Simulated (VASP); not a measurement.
TiAl, 2 atoms in the cell. The structure is tetragonal, space group P4/mmm (No. 123). Conventional cell: a = 2.814 Å, b = 2.814 Å, c = 4.062 Å, α = 90.00°, β = 90.00°, γ = 90.00°. Ti (site symmetry 4/mmm) has 4 Ti at 2.81 Å and 8 Al at 2.84 Å within 3.7 Å. Within 3.7 Å of Al (site symmetry 4/mmm) lie 4 Al at 2.81 Å and 8 Ti at 2.84 Å. 

- Program: VASP 6.6.1
- Task: single point
- Functional: r2SCAN
- Potentials or basis: VASP PAW PBE potentials, release 64 (Ti_sv, Al)
- Cutoff: 550 eV
- k mesh: 20 × 20 × 14
- Occupations: fermi-dirac, width 0.15 eV
- Spin: no spin polarisation
- Dipole correction: no
- Further INCAR settings: ALGO = Normal; EDIFF = 1e-06; NBANDS = 14

Potentials or basis: VASP PAW PBE potentials, release 64 (Ti_sv, Al).

The run is started by

```sh
$ cat potpaw_PBE.64/Ti_sv/POTCAR potpaw_PBE.64/Al/POTCAR > POTCAR
$ cp INCAR.step1 INCAR
$ mpirun -np 1 vasp_std > vasp.out
$ cp INCAR.step2 INCAR
$ mpirun -np 1 vasp_std > vasp.out
```

Hardware: 1 thread of Oxide Virtual Turin-like Processor, on a shared host.

**Question.** Estimate the wall time of this run.

**Answer.** It took 15 min on 1 thread of Oxide Virtual Turin-like Processor, with other jobs on the host, peak memory 0.34 GiB. Counts: k points 528.
